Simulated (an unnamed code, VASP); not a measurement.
## Cu: VASP beside the unnamed code

```xyz
1
Lattice="0.0000 1.8250 1.8250 1.8250 0.0000 1.8250 1.8250 1.8250 0.0000" Properties=species:S:1:pos:R:3 pbc="T T T"
Cu    0.0000    0.0000    0.0000
```

Alike in both runs: task relaxation of cell and atoms; functional LDA; k mesh 10 × 10 × 10; occupations gaussian, width 0.1 eV; no spin polarisation.

```csv
,VASP,unnamed code
version,VASP 6.6.1,unnamed code
potentials or method,"VASP PAW LDA potentials, release 64 (Cu_sv_GW), cutoff 700 eV","scalar-relativistic, plane waves, PAW"
valence electrons in the cell,19,19
```

|  | VASP | unnamed code | unnamed code less VASP |
| --- | --- | --- | --- |
| gap on the k mesh at the Fermi level, each at its own relaxed structure (eV) | none | none | - |
| relaxed volume (Å³/atom) | 10.75 | 10.90 | +0.148 |
| relaxed cell length with the largest relative difference (Å) | 2.477 | 2.489 | +0.0113 |

LDA's correlation is that of Perdew and Zunger in VASP and of Perdew and Wang (1992) in the unnamed code. A gap of «none» marks a metal or a gap that the smearing closes.

Time and hardware:

|  | VASP | unnamed code |
| --- | --- | --- |
| wall time | not given | 1.6 s |
| run on | 1 core | 4 threads |
| processor | AMD EPYC 7R43 (Zen 3) | AMD EPYC 7R43 (Zen 3) |
| launch command | `mpirun -np 1 vasp_std > vasp.out` | `dft run input.yaml --threads 4 --pin off --max-ram 10240MiB --backend cpu --events-out ev --progress --plain --runs-dir out` |

Each time is that of a single run on a host shared with other jobs, which can slow it. The unnamed code's time covers its whole relaxation, of 5 steps. The unnamed code was a development build.
